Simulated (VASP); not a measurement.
Here is a VASP 6.6.1 calculation.

INCAR

```
PREC = Accurate
ENCUT = 560
EDIFF = 1E-6
ISMEAR = 0
SIGMA = 0.1
LREAL = F
LASPH = T
NELM = 120
ALGO = Normal
ISIF = 2
LWAVE = F
LCHARG = F
NBANDS = 24
GGA_COMPAT = F
```

KPOINTS

```
regular mesh
0
Gamma
  9 9 18
```

File POSCAR:

```
Ir
1.0
    3.8197500149      0.0000000000      0.0000000001
    0.0000000000      3.8197500149      0.0000000000
   -1.9098750075      0.0000000000      1.9018307523
Ir
2
Direct
    0.0000000000      0.0000000000      0.0000000000
    0.5000000000      0.5000000000      0.0000000000
```

Potentials or basis: VASP PAW LDA potentials, release 64 (Ir_sv_GW).

The run is started by

```sh
$ cat potpaw_LDA.64/Ir_sv_GW/POTCAR > POTCAR
$ mpirun -np 1 vasp_std > vasp.out
```

**Question.** Predict the band gap on the k mesh.

**Answer.** Zero (bands 17 and 18 overlap by 3.06 eV).

**Question.** Estimate the pressure.

**Answer.** -1.5 GPa.

Stress tensor (GPa, compression positive):
```
-2.10  0.00  0.00
 0.00 -2.10  0.00
 0.00  0.00 -0.39
```

Caveat: spin-orbit coupling is left out, which moves the levels of the heavy elements.

Run time: the LDA single point behind this (2 atoms in its input) took 3.6 min (wall time) on one MPI rank of Intel Xeon Platinum 8375C (Ice Lake). The host was shared with other jobs, which can slow a run.
